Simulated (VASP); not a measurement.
# Si (Fd-3m) in VASP: single point with PBE

Aim: the single point of Si with PBE.

All numbers are computed with VASP 6.6.1; they aren't measurements. Logs are shortened: lines on timing, memory, paths and dates and some standing lists are left out, and cuts for length are marked.

### Step 1. The cell of the first run

It takes space group Fd-3m (No. 227, cubic). Conventional cell: a = 5.470 Å, b = 5.470 Å, c = 5.470 Å, α = 90.00°, β = 90.00°, γ = 90.00°. Within 3.1 Å of Si (site symmetry -43m) lie 4 Si at 2.37 Å.

### Step 2. Single point, PBE, non-collinear spin, zero start, spin-orbit coupling

INCAR reads:

```
SYSTEM = Si
PREC = Accurate
ENCUT = 500
EDIFF = 1E-6
ISMEAR = 0
SIGMA = 0.1
LREAL = .False.
LASPH = .True.
NELM = 200
ALGO = Normal
ISIF = 2
LWAVE = .False.
LCHARG = .False.
MAGMOM = 0 0 0 0 0 0
LORBIT = 11
LSORBIT = .True.
GGA_COMPAT = .False.
LORBMOM = .True.
GGA = PE
NBANDS = 20
```

KPOINTS reads:

```
regular mesh
0
Gamma
  14 14 14
  0 0 0
```

POSCAR reads:

```
Si
1.0
    0.0000000000      2.7350468771      2.7350468771
    2.7350468771      0.0000000000      2.7350468771
    2.7350468771      2.7350468771      0.0000000000
Si
2
Direct
    0.7500000000      0.7500000000      0.7500000000
    0.5000000000      0.5000000000      0.5000000000
```

Potentials or basis: VASP PAW PBE potentials, release 64 (Si).

The run is started by

```console
$ cat potpaw_PBE.64/Si/POTCAR > POTCAR
$ mpirun -np 1 vasp_ncl > vasp.out
```

OUTCAR:

```text
SYSTEM = Si
   PREC = Accurate
   ENCUT = 500
   EDIFF = 1E-6
   ISMEAR = 0
   LREAL = .False.
   LASPH = .True.
   NELM = 200
   ISIF = 2
   LORBIT = 11
   LSORBIT = .True.
   GGA = PE

 ion  position               nearest neighbor table
   1  0.750  0.750  0.750-   2 2.37   2 2.37   2 2.37   2 2.37
   2  0.500  0.500  0.500-   1 2.37   1 2.37   1 2.37   1 2.37

  LATTYP: Found a face centered cubic cell.
 ALAT       =     5.4700937542

  Lattice vectors:

 A1 = (   0.0000000000,   2.7350468771,   2.7350468771)
 A2 = (   2.7350468771,   0.0000000000,   2.7350468771)
 A3 = (   2.7350468771,   2.7350468771,   0.0000000000)

Analysis of symmetry for initial positions (statically):
=====================================================================
 Subroutine PRICEL returns:
 Original cell was already a primitive cell.

 Routine SETGRP: Setting up the symmetry group for a
 face centered cubic supercell.

 Subroutine GETGRP returns: Found 48 space group operations
 (whereof 24 operations were pure point group operations)
 out of a pool of 48 trial point group operations.

The static configuration has the point symmetry T_d .
 The point group associated with its full space group is O_h .

Analysis of symmetry for dynamics (positions and initial velocities):
=====================================================================
 Subroutine PRICEL returns:
 Original cell was already a primitive cell.

 Routine SETGRP: Setting up the symmetry group for a
 face centered cubic supercell.

 Subroutine GETGRP returns: Found 48 space group operations
 (whereof 24 operations were pure point group operations)
 out of a pool of 48 trial point group operations.

The dynamic configuration has the point symmetry T_d .
 The point group associated with its full space group is O_h .

Analysis of structural, dynamic, and magnetic symmetry:
=====================================================================
 Subroutine PRICEL returns:
 Original cell was already a primitive cell.

 Routine SETGRP: Setting up the symmetry group for a
 face centered cubic supercell.

 Subroutine GETGRP returns: Found 48 space group operations
 (whereof 24 operations were pure point group operations)
 out of a pool of 48 trial point group operations.

The overall configuration has the point symmetry T_d .
 The point group associated with its full space group is O_h .

 Subroutine INISYM returns: Found 48 space group operations
 (whereof 24 operations are pure point group operations),
 and found     1 'primitive' translations

----------------------------------------------------------------------------------------

                                     Primitive cell

  volume of cell :      40.9189

  direct lattice vectors                    reciprocal lattice vectors
     0.000000000  2.735046877  2.735046877    -0.182812223  0.182812223  0.182812223
     2.735046877  0.000000000  2.735046877     0.182812223 -0.182812223  0.182812223
     2.735046877  2.735046877  0.000000000     0.182812223  0.182812223 -0.182812223

  length of vectors
     3.867940387  3.867940387  3.867940387     0.316640059  0.316640059  0.316640059

  position of ions in fractional coordinates (direct lattice)
     0.750000000  0.750000000  0.750000000
     0.500000000  0.500000000  0.500000000

  ion indices of the primitive-cell ions
   primitive index   ion index
                 1           1
                 2           2

----------------------------------------------------------------------------------------

 KPOINTS: regular mesh

Automatic generation of k-mesh.
 Grid dimensions read from file:
 generate k-points for:   14   14   14

 Generating k-lattice:

  Cartesian coordinates                     Fractional coordinates (reciprocal lattice)
    -0.013058016  0.013058016  0.013058016     0.071428571  0.000000000  0.000000000
     0.013058016 -0.013058016  0.013058016     0.000000000  0.071428571  0.000000000
     0.013058016  0.013058016 -0.013058016     0.000000000  0.000000000  0.071428571

  Length of vectors
     0.022617147  0.022617147  0.022617147

  Shift w.r.t. Gamma in fractional coordinates (k-lattice)
     0.000000000  0.000000000  0.000000000

 Subroutine IBZKPT returns following result:
 ===========================================

 Found    104 irreducible k-points:

 Following reciprocal coordinates:
            Coordinates               Weight
  0.000000  0.000000  0.000000      1.000000
  0.071429  0.000000  0.000000      8.000000
  0.142857  0.000000  0.000000      8.000000
  0.214286  0.000000  0.000000      8.000000
  0.285714  0.000000  0.000000      8.000000
[... 37 lines left out ...]
   NELM   =    200;   NELMIN=  2; NELMDL= -5     # of ELM steps
   EDIFF  = 0.1E-05   stopping-criterion for ELM
   LREAL  =      F    real-space projection
   EDIFFG = 0.1E-04   stopping-criterion for IOM
   NSW    =      0    number of steps for IOM
   IBRION =     -1    ionic relax: 0-MD 1-quasi-New 2-CG
   NFREE  =      0    steps in history (QN), initial steepest desc. (CG)
   ISIF   =      2    stress and relaxation
   ISYM   =      2    0-nonsym 1-usesym 2-fastsym
   POTIM  = 0.5000    time-step for ionic-motion
   TEBEG  =    0.0;   TEEND  =   0.0 temperature during run
   PSTRESS=    0.0 pullay stress
   NELECT =       8.0000    total number of electrons
   NUPDOWN=      -1.0000    fix difference up-down
   EMIN   =  10.00;   EMAX   =-10.00  energy-range for DOS
   EFERMI =   0.00;   METHOD = LEGACY
   ISMEAR =     0;   SIGMA  =   0.10  broadening in eV -4-tet -1-fermi 0-gaus
   EFERMI_NEDOS =   21; number of points for ismear=-14 and -15
   IALGO  =     38    algorithm
   IMIX   =      4    mixing-type and parameters
     AMIX     =   0.40;   BMIX     =  1.00
     AMIX_MAG =   1.60;   BMIX_MAG =  1.00
  volume/ion in A,a.u.               =      20.46       138.07
  Fermi-wavevector in a.u.,A,eV,Ry     =   0.950160  1.795542 12.283393  0.902804
  Thomas-Fermi vector in A             =   2.078511
   LORBIT       =     11    0 simple, 1 ext, 2 COOP (PROOUT), +10 PAW based schemes
   GGA     = PE    functional components
   LHFCALC =     F    Hartree Fock is set to
   AEXX    =    0.0000 exact exchange contribution
   IVDW    =     0    specifies the selected vdW correction
   LEPSILON=     F    determine dielectric tensor
   LRPA    =     F    only Hartree local field effects (RPA)
 Gauss-broadening in eV      SIGMA  =   0.10
  energy-cutoff  :      500.00
  volume of cell :       40.92
 maximum number of plane-waves:      2112
   NGX = 15   NGY = 15   NGZ = 15

 number of electron       8.0000000 magnetization      -0.0000000      0.0000000      0.0000000

 number of electron       8.0000000 magnetization      -0.0000000     -0.0000000     -0.0000000

 number of electron       8.0000000 magnetization       0.0000000      0.0000000      0.0000000

 number of electron       8.0000000 magnetization       0.0000000     -0.0000000     -0.0000000

 Free energy of the ion-electron system (eV)
  ---------------------------------------------------
  ext. energy  EPLUGINS =         0.00000000
  ---------------------------------------------------
  free energy    TOTEN  =       -10.85020078 eV

  energy without entropy =      -10.85020076  energy(sigma->0) =      -10.85020077

 E-fermi :   5.9142     XC(G=0):  -9.3246

 val. band max:        5.6239599257   @ k =   0.0000   0.0000   0.0000
 cond. band min:       6.2215200312   @ k =   0.4286   0.4286   0.0000
 fundamental gap:      0.5975601054
 Fermi energy:         5.9141915931

 k-point     1 :       0.0000    0.0000    0.0000
  band No.  band energies     occupation
      1      -6.2013      1.00000
      2      -6.2013      1.00000
      3       5.5768      1.00000
      4       5.5768      1.00000
      5       5.6240      0.99998
      6       5.6240      0.99998
[... 541 lines left out ...]
     19      14.0820      0.00000
     20      14.0820      0.00000

 [... further k-points ...]
[... 5 lines left out ...]
  --------------------------------------------------------------------------------------
  -------------------------------------------------------------------------------------
  Total       -0.0183758     -0.0183758     -0.0183758      0.0000000     -0.0000000      0.0000000
  in kB       -0.7195030     -0.7195030     -0.7195030      0.0000000     -0.0000000      0.0000000
  external PRESSURE =      -0.7195030 kB  Pullay stress =       0.0000000 kB

 VOLUME and BASIS-vectors are now :
 -----------------------------------------------------------------------------
  energy-cutoff  :      500.00
  volume of cell :       40.92
      direct lattice vectors                 reciprocal lattice vectors
     0.000000000  2.735046877  2.735046877    -0.182812223  0.182812223  0.182812223
     2.735046877  0.000000000  2.735046877     0.182812223 -0.182812223  0.182812223
     2.735046877  2.735046877  0.000000000     0.182812223  0.182812223 -0.182812223

 POSITION                                       TOTAL-FORCE (eV/Angst)
 -----------------------------------------------------------------------------------
      4.10257      4.10257      4.10257         0.000000      0.000000      0.000000
      2.73505      2.73505      2.73505        -0.000000     -0.000000     -0.000000
 -----------------------------------------------------------------------------------
    total drift:                               -0.000000     -0.000000      0.000000

  FREE ENERGIE OF THE ION-ELECTRON SYSTEM (eV)
  ---------------------------------------------------
  free  energy   TOTEN  =       -10.8502007779 eV

  energy  without entropy=      -10.8502007587  energy(sigma->0) =      -10.85020077

 orbital moment (x)

 # of ion     p       tot
 --------------------------------
  1         0.000   0.000
  2        -0.000  -0.000
 --------------------------------
            0.000   0.000

 orbital moment (y)

 # of ion     p       tot
 --------------------------------
  1        -0.000  -0.000
  2        -0.000  -0.000
 --------------------------------
           -0.000  -0.000

 orbital moment (z)

 # of ion     p       tot
 --------------------------------
  1         0.000   0.000
  2         0.000   0.000
 --------------------------------
            0.000   0.000

 Spin-Orbit-Coupling matrix elements

 Ion:    1  E_soc:     -0.0003237
 l=   1
     0.0000000    -0.0000540    -0.0000540
    -0.0000540     0.0000000    -0.0000540
    -0.0000540    -0.0000540     0.0000000
 l=   2
     0.0000000     0.0000000     0.0000000     0.0000000     0.0000000
     0.0000000     0.0000000     0.0000000     0.0000000     0.0000000
     0.0000000     0.0000000     0.0000000     0.0000000     0.0000000
     0.0000000     0.0000000     0.0000000     0.0000000     0.0000000
     0.0000000     0.0000000     0.0000000     0.0000000     0.0000000
 l=   3
     0.0000000     0.0000000     0.0000000     0.0000000     0.0000000     0.0000000     0.0000000
     0.0000000     0.0000000     0.0000000     0.0000000     0.0000000     0.0000000     0.0000000
     0.0000000     0.0000000     0.0000000     0.0000000     0.0000000     0.0000000     0.0000000
     0.0000000     0.0000000     0.0000000     0.0000000     0.0000000     0.0000000     0.0000000
     0.0000000     0.0000000     0.0000000     0.0000000     0.0000000     0.0000000     0.0000000
     0.0000000     0.0000000     0.0000000     0.0000000     0.0000000     0.0000000     0.0000000
     0.0000000     0.0000000     0.0000000     0.0000000     0.0000000     0.0000000     0.0000000

 Ion:    2  E_soc:     -0.0003237
 l=   1
     0.0000000    -0.0000540    -0.0000540
    -0.0000540     0.0000000    -0.0000540
    -0.0000540    -0.0000540     0.0000000
 l=   2
     0.0000000     0.0000000     0.0000000     0.0000000     0.0000000
     0.0000000     0.0000000     0.0000000     0.0000000     0.0000000
     0.0000000     0.0000000     0.0000000     0.0000000     0.0000000
     0.0000000     0.0000000     0.0000000     0.0000000     0.0000000
     0.0000000     0.0000000     0.0000000     0.0000000     0.0000000
 l=   3
     0.0000000     0.0000000     0.0000000     0.0000000     0.0000000     0.0000000     0.0000000
     0.0000000     0.0000000     0.0000000     0.0000000     0.0000000     0.0000000     0.0000000
     0.0000000     0.0000000     0.0000000     0.0000000     0.0000000     0.0000000     0.0000000
     0.0000000     0.0000000     0.0000000     0.0000000     0.0000000     0.0000000     0.0000000
     0.0000000     0.0000000     0.0000000     0.0000000     0.0000000     0.0000000     0.0000000
     0.0000000     0.0000000     0.0000000     0.0000000     0.0000000     0.0000000     0.0000000
     0.0000000     0.0000000     0.0000000     0.0000000     0.0000000     0.0000000     0.0000000

 total charge

# of ion       s       p       d       tot
------------------------------------------
    1        0.751   0.927   0.000   1.678
    2        0.751   0.927   0.000   1.678
--------------------------------------------------
tot          1.502   1.855   0.000   3.357

 magnetization (x)

# of ion       s       p       d       tot
------------------------------------------
    1        0.000  -0.000   0.000   0.000
    2       -0.000  -0.000   0.000  -0.000
--------------------------------------------------
tot          0.000  -0.000   0.000  -0.000

 magnetization (y)

# of ion       s       p       d       tot
------------------------------------------
    1        0.000  -0.000   0.000  -0.000
    2       -0.000  -0.000   0.000  -0.000
--------------------------------------------------
tot         -0.000  -0.000   0.000  -0.000

 magnetization (z)

# of ion       s       p       d       tot
------------------------------------------
    1       -0.000  -0.000   0.000  -0.000
    2       -0.000  -0.000   0.000  -0.000
--------------------------------------------------
tot         -0.000  -0.000   0.000  -0.000
```

It took 3.5 min on 1 thread of Oxide Virtual Turin-like, shared host; peak memory 0.27 GiB.

What came out:

```
Free energy                                           : -10.8502 eV
Pressure                                              : -0.1 GPa
Net moment                                            : 0.00 μB per cell
Valence electrons inside the program's atomic spheres : Si 1.68
```

Moments on the atoms (μB; x, y, z):
```
Si  0.00 0.00 0.00
Si  0.00 0.00 0.00
```
